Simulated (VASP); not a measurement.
A run of VASP 6.6.1:

Contents of INCAR:

```
  ALGO = Normal
  EDIFF = 1E-6
  ENCUT = 520
  GGA = PS
  ISIF = 2
  ISMEAR = 0
  LASPH = T
  LCHARG = F
  LREAL = F
  LWAVE = F
  NBANDS = 43
  NELM = 80
  PREC = Accurate
  SIGMA = 0.02
```

Contents of KPOINTS:

```
k-points
0
Gamma
  8 8 8
```

POSCAR

```
Ga2Os
1.0
    0.0000000000      4.1043681930      4.3474900477
    2.3565135122      0.0000000000      4.3474900477
    2.3565135122      4.1043681930      0.0000000000
Ga Os
4 2
Direct
    0.0826471077      0.4173528923      0.0826471077
    0.4173528923      0.0826471077      0.4173528923
    0.1673528923      0.8326471077      0.1673528923
    0.8326471077      0.1673528923      0.8326471077
    0.7500000000      0.7500000000      0.7500000000
    0.5000000000      0.5000000000      0.5000000000
```

Potentials or basis: VASP PAW PBE potentials, release 64 (Ga_d, Os).

Command:

```console
$ cat potpaw_PBE.64/Ga_d/POTCAR potpaw_PBE.64/Os/POTCAR > POTCAR
$ mpirun -np 1 vasp_std > vasp.out
```

Hardware: 1 thread of Intel Xeon 8481C, with other jobs on the host.

How long does it take, and how much memory?

It took 6.6 min on 1 thread of Intel Xeon 8481C, on a shared host, peak memory 0.44 GiB. Counts: scf iterations 14, k points 95.
